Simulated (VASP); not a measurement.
# As (R-3m) in VASP: a series of runs

As is run at these levels: LDA; tasks: single point.

All numbers are computed with VASP 6.6.1; they aren't measurements. Logs are shortened: lines on timing, memory, paths and dates and some standing lists are left out, and cuts for length are marked.

## Step 1: The cell of the first run

It takes space group R-3m (No. 166, trigonal). The conventional cell has a = 3.760 Å, b = 3.760 Å, c = 9.988 Å, α = 90.00°, β = 90.00°, γ = 120.00°. Within 3.3 Å of As (site symmetry 3m) lie 6 As at 2.52 to 2.99 Å.

## Step 2: Single point, LDA

Input file INCAR:

```
  PREC = Accurate
  ENCUT = 520
  EDIFF = 1E-7
  ISMEAR = -1
  SIGMA = 0.05
  LREAL = False
  LASPH = True
  NELM = 60
  ALGO = Normal
  ISIF = 2
  LWAVE = False
  LCHARG = False
  GGA = CA
  NBANDS = 12
```

Input file KPOINTS:

```
regular mesh
0
Gamma
  11 11 11
```

Input file POSCAR:

```
As
1.0
    1.8798040563      1.0853053779      3.3294910118
   -1.8798040563      1.0853053779      3.3294910118
    0.0000000000     -2.1706107559      3.3294910118
As
2
Direct
    0.7695103584      0.7695103584      0.7695103584
    0.2304896416      0.2304896416      0.2304896416
```

Potentials or basis: VASP PAW LDA potentials, release 64 (As).

The run is started by

```sh
$ cat potpaw_LDA.64/As/POTCAR > POTCAR
$ mpirun -np 1 vasp_std > vasp.out
```

OUTCAR:

```text
PREC = Accurate
   ENCUT = 520
   EDIFF = 1E-7
   ISMEAR = -1
   LREAL = False
   LASPH = True
   NELM = 60
   ISIF = 2
   GGA = CA

 ion  position               nearest neighbor table
   1  0.770  0.770  0.770-   2 2.52   2 2.52   2 2.52
   2  0.230  0.230  0.230-   1 2.52   1 2.52   1 2.52

  LATTYP: Found a trigonal (rhomboedric) cell.
 ALAT       =     3.9745517296
 COS(alpha) =     0.5526176433

  Lattice vectors:

 A1 = (   1.8798040563,   1.0853053779,   3.3294910118)
 A2 = (  -1.8798040563,   1.0853053779,   3.3294910118)
 A3 = (   0.0000000000,  -2.1706107559,   3.3294910118)

Analysis of symmetry for initial positions (statically):
=====================================================================
 Subroutine PRICEL returns:
 Original cell was already a primitive cell.

 Routine SETGRP: Setting up the symmetry group for a
 trigonal (rhombohedral) supercell.

 Subroutine GETGRP returns: Found 12 space group operations
 (whereof 12 operations were pure point group operations)
 out of a pool of 12 trial point group operations.

The static configuration has the point symmetry D_3d.

Analysis of symmetry for dynamics (positions and initial velocities):
=====================================================================
 Subroutine PRICEL returns:
 Original cell was already a primitive cell.

 Routine SETGRP: Setting up the symmetry group for a
 trigonal (rhombohedral) supercell.

 Subroutine GETGRP returns: Found 12 space group operations
 (whereof 12 operations were pure point group operations)
 out of a pool of 12 trial point group operations.

The dynamic configuration has the point symmetry D_3d.

 Subroutine INISYM returns: Found 12 space group operations
 (whereof 12 operations are pure point group operations),
 and found     1 'primitive' translations

----------------------------------------------------------------------------------------

                                     Primitive cell

  volume of cell :      40.7562

  direct lattice vectors                    reciprocal lattice vectors
     1.879804056  1.085305378  3.329491012     0.265985169  0.153566609  0.100115403
    -1.879804056  1.085305378  3.329491012    -0.265985169  0.153566609  0.100115403
     0.000000000 -2.170610756  3.329491012     0.000000000 -0.307133218  0.100115403

  length of vectors
     3.974551730  3.974551730  3.974551730     0.323038554  0.323038554  0.323038554

  position of ions in fractional coordinates (direct lattice)
     0.769510358  0.769510358  0.769510358
     0.230489642  0.230489642  0.230489642

  ion indices of the primitive-cell ions
   primitive index   ion index
                 1           1
                 2           2

----------------------------------------------------------------------------------------

 KPOINTS: regular mesh

Automatic generation of k-mesh.
 Grid dimensions read from file:
 generate k-points for:   11   11   11

 Generating k-lattice:

  Cartesian coordinates                     Fractional coordinates (reciprocal lattice)
     0.024180470  0.013960601  0.009101400     0.090909091  0.000000000  0.000000000
    -0.024180470  0.013960601  0.009101400     0.000000000  0.090909091  0.000000000
     0.000000000 -0.027921202  0.009101400     0.000000000  0.000000000  0.090909091

  Length of vectors
     0.029367141  0.029367141  0.029367141

  Shift w.r.t. Gamma in fractional coordinates (k-lattice)
     0.000000000  0.000000000  0.000000000

 Subroutine IBZKPT returns following result:
 ===========================================

 Found    146 irreducible k-points:

 Following reciprocal coordinates:
            Coordinates               Weight
  0.000000  0.000000  0.000000      1.000000
  0.090909  0.000000 -0.000000      6.000000
  0.181818  0.000000 -0.000000      6.000000
  0.272727  0.000000 -0.000000      6.000000
  0.363636  0.000000 -0.000000      6.000000
  0.454545  0.000000  0.000000      6.000000
[... 16 lines left out ...]
 -0.272727  0.181818  0.000000     12.000000
 -0.181818  0.181818  0.000000      6.000000
 [... further k-points ...]
   k-points           NKPTS =    146   k-points in BZ     NKDIM =    146   number of bands    NBANDS=     12
   number of dos      NEDOS =    301   number of ions     NIONS =      2
   total plane-waves  NPLWV =  27000
   dimension x,y,z NGX =    30 NGY =   30 NGZ =   30
   dimension x,y,z NGXF=    60 NGYF=   60 NGZF=   60
   ions per type =               2
   NGX,Y,Z   is equivalent  to a cutoff of  12.55, 12.55, 12.55 a.u.
   NGXF,Y,Z  is equivalent  to a cutoff of  25.10, 25.10, 25.10 a.u.
 SYSTEM =  unknown system
   PREC   = accura    normal or accurate (medium, high low for compatibility)
   ISTART =      0    job   : 0-new  1-cont  2-samecut
   ICHARG =      2    charge: 1-file 2-atom 10-const
   ISPIN  =      1    spin polarized calculation?
   LNONCOLLINEAR =      F non collinear calculations
   LSORBIT =      F    spin-orbit coupling
   LASPH  =      T    aspherical Exc in radial PAW
   ENCUT  =  520.0 eV  38.22 Ry    6.18 a.u.   7.39  7.39  7.39*2*pi/ulx,y,z
   NELM   =     60;   NELMIN=  2; NELMDL= -5     # of ELM steps
   EDIFF  = 0.1E-06   stopping-criterion for ELM
   LREAL  =      F    real-space projection
   EDIFFG = 0.1E-05   stopping-criterion for IOM
   NSW    =      0    number of steps for IOM
   IBRION =     -1    ionic relax: 0-MD 1-quasi-New 2-CG
   NFREE  =      0    steps in history (QN), initial steepest desc. (CG)
   ISIF   =      2    stress and relaxation
   ISYM   =      2    0-nonsym 1-usesym 2-fastsym
   POTIM  = 0.5000    time-step for ionic-motion
   TEBEG  =    0.0;   TEEND  =   0.0 temperature during run
   PSTRESS=    0.0 pullay stress
   NELECT =      10.0000    total number of electrons
   NUPDOWN=      -1.0000    fix difference up-down
   EMIN   =  10.00;   EMAX   =-10.00  energy-range for DOS
   EFERMI =   0.00;   METHOD = LEGACY
   ISMEAR =    -1;   SIGMA  =   0.05  broadening in eV -4-tet -1-fermi 0-gaus
   EFERMI_NEDOS =   21; number of points for ismear=-14 and -15
   IALGO  =     38    algorithm
   IMIX   =      4    mixing-type and parameters
     AMIX     =   0.40;   BMIX     =  1.00
     AMIX_MAG =   1.60;   BMIX_MAG =  1.00
  volume/ion in A,a.u.               =      20.38       137.52
  Fermi-wavevector in a.u.,A,eV,Ry     =   1.024889  1.936760 14.291533  1.050398
  Thomas-Fermi vector in A             =   2.158700
   LORBIT       =      0    0 simple, 1 ext, 2 COOP (PROOUT), +10 PAW based schemes
   GGA     = CA    functional components
   LHFCALC =     F    Hartree Fock is set to
   AEXX    =    0.0000 exact exchange contribution
   IVDW    =     0    specifies the selected vdW correction
   LEPSILON=     F    determine dielectric tensor
   LRPA    =     F    only Hartree local field effects (RPA)
 non-spin polarized calculation
  energy-cutoff  :      520.00
  volume of cell :       40.76
 maximum number of plane-waves:      1109
 NGX is ok and might be reduce to    30

 number of electron      10.0000001 magnetization

 Free energy of the ion-electron system (eV)
  ---------------------------------------------------
  ext. energy  EPLUGINS =         0.00000000
  ---------------------------------------------------
  free energy    TOTEN  =       -10.78791434 eV

  energy without entropy =      -10.78725898  energy(sigma->0) =      -10.78758666

 E-fermi :   6.0716     XC(G=0): -10.4144

 val. band max:        5.9668342767   @ k =   0.4545   0.0000   0.0000
 cond. band min:       6.1881069931   @ k =   0.3636   0.1818   0.1818
 fundamental gap:      0.2212727164
 Fermi energy:         6.0715863684

 k-point     1 :       0.0000    0.0000    0.0000
  band No.  band energies     occupation
      1      -9.3319      2.00000
      2       0.5218      2.00000
      3       3.6079      2.00000
      4       3.8878      2.00000
      5       3.8878      2.00000
      6       8.1453      0.00000
      7       9.1775      0.00000
      8       9.1775      0.00000
      9      12.4803      0.00000
     10      12.4803      0.00000
     11      12.9106      0.00000
     12      14.6039      0.00000

 k-point     2 :       0.0909    0.0000   -0.0000
  band No.  band energies     occupation
      1      -9.2178      2.00000
      2       0.0198      2.00000
      3       3.6272      2.00000
      4       3.8337      2.00000
      5       4.0261      2.00000
      6       8.2187      0.00000
      7       8.9202      0.00000
      8       8.9832      0.00000
      9      11.9204      0.00000
     10      12.4172      0.00000
     11      12.5004      0.00000
     12      15.3785      0.00000

 k-point     3 :       0.1818    0.0000   -0.0000
  band No.  band energies     occupation
      1      -8.8772      2.00000
      2      -1.1360      2.00000
      3       3.5496      2.00000
      4       3.7039      2.00000
      5       4.3945      2.00000
      6       7.9537      0.00000
      7       8.3630      0.00000
      8       8.4276      0.00000
      9      11.6631      0.00000
     10      12.4107      0.00000
     11      12.8271      0.00000
     12      17.0379      0.00000
[... 286 lines left out ...]
 k-point    23 :      -0.2727    0.1818    0.0000
  band No.  band energies     occupation
      1      -7.4066      2.00000
      2      -3.6787      2.00000
      3       1.3160      2.00000
      4       4.0239      2.00000
      5       4.3907      2.00000
      6       6.6111      0.00004
      7       7.1226      0.00000
      8      10.2172      0.00000
      9      12.1485      0.00000
     10      14.0409      0.00000
     11      16.8286      0.00000
     12      18.1158      0.00000

 k-point    24 :      -0.1818    0.1818    0.0000
  band No.  band energies     occupation
      1      -8.1044      2.00000
      2      -2.6197      2.00000
      3       1.8774      2.00000
      4       4.4970      2.00000
      5       4.5326      2.00000
      6       6.6262      0.00003
      7       7.0792      0.00000
      8       9.9170      0.00000
      9      11.3598      0.00000
     10      13.5322      0.00000
     11      16.0191      0.00000
     12      16.0541      0.00000

 [... further k-points ...]

------------------------ aborting loop because EDIFF is reached ----------------------------------------

  FORCE on cell =-STRESS in cart. coord.  units (eV):
  Direction    XX          YY          ZZ          XY          YZ          ZX
  --------------------------------------------------------------------------------------
  -------------------------------------------------------------------------------------
  Total        0.1319055      0.1319055      0.0844148      0.0000000     -0.0000000      0.0000000
  in kB        5.1853729      5.1853729      3.3184532      0.0000000     -0.0000000      0.0000000
  external PRESSURE =       4.5630664 kB  Pullay stress =       0.0000000 kB

 VOLUME and BASIS-vectors are now :
 -----------------------------------------------------------------------------
  energy-cutoff  :      520.00
  volume of cell :       40.76
      direct lattice vectors                 reciprocal lattice vectors
     1.879804056  1.085305378  3.329491012     0.265985169  0.153566609  0.100115403
    -1.879804056  1.085305378  3.329491012    -0.265985169  0.153566609  0.100115403
     0.000000000 -2.170610756  3.329491012     0.000000000 -0.307133218  0.100115403

 POSITION                                       TOTAL-FORCE (eV/Angst)
 -----------------------------------------------------------------------------------
      0.00000     -0.00000      7.68623         0.000000      0.000000     -0.064966
      0.00000     -0.00000      2.30224         0.000000     -0.000000      0.064966
 -----------------------------------------------------------------------------------
    total drift:                                0.000000     -0.000000     -0.000000

  FREE ENERGIE OF THE ION-ELECTRON SYSTEM (eV)
  ---------------------------------------------------
  free  energy   TOTEN  =       -10.7879143421 eV

  energy  without entropy=      -10.7872589809  energy(sigma->0) =      -10.78758666
```

Run time: 23 s. Hardware: 1 thread of Intel Xeon 6975P-C (Granite Rapids), shared host; peak memory 0.18 GiB.

What came out:

* Free energy: -10.7879 eV
* Pressure: 0.5 GPa
* Largest force: 0.065 eV/Å
* Band gap on the k mesh: zero (bands 5 and 6 overlap by 0.22 eV)

Forces in eV/Å, atoms in the order of the input:
```
As   0.000  0.000 -0.065
As   0.000  0.000  0.065
```

## Step 3: Single point, LDA

Input file INCAR:

```
SYSTEM = As
ALGO = Normal ; EDIFF = 1E-6
ENCUT = 520 ; ISIF = 2
ISMEAR = -1 ; LASPH = .TRUE.
LCHARG = .FALSE. ; LREAL = .FALSE.
LWAVE = .FALSE. ; NBANDS = 12
NELM = 80 ; PREC = Accurate
SIGMA = 0.05
```

Input file KPOINTS:

```
k-points
0
G
  11 11 11
  0 0 0
```

Input file POSCAR:

```
As
1.0
    1.8799563609      1.0853933110      3.3306725235
   -1.8799563609      1.0853933110      3.3306725235
    0.0000000000     -2.1707866220      3.3306725235
As
2
Direct
    0.7695418724      0.7695418724      0.7695418724
    0.2304581276      0.2304581276      0.2304581276
```

Potentials or basis: VASP PAW LDA potentials, release 64 (As).

The run is started by

```sh
$ cat potpaw_LDA.64/As/POTCAR > POTCAR
$ mpirun -np 1 vasp_std > vasp.out
```

Run time: 21 s. Hardware: 1 thread of Intel Xeon 6975P-C (Granite Rapids), shared host; peak memory 0.18 GiB.

Results (log left out):

```
Free energy            : -10.7879 eV
Pressure               : 0.4 GPa
Largest force          : 0.066 eV/Å
Band gap on the k mesh : zero (bands 5 and 6 overlap by 0.22 eV)
```

Forces on the atoms (eV/Å):
```
As   0.000  0.000 -0.066
As   0.000  0.000  0.066
```

Stress tensor (GPa, compression positive):
```
0.50 0.00 0.00
0.00 0.50 0.00
0.00 0.00 0.31
```

Levels at points of the mesh, in eV from the Fermi level:
| k point | band 3 | band 4 | band 5 | band 6 | band 7 | band 8 |
| --- | --- | --- | --- | --- | --- | --- |
| (0.00, 0.00, 0.00) | -2.46 | -2.18 | -2.18 | 2.07 | 3.10 | 3.10 |

The gap in the log of VASP goes by the Fermi energy; the results here count the filled bands.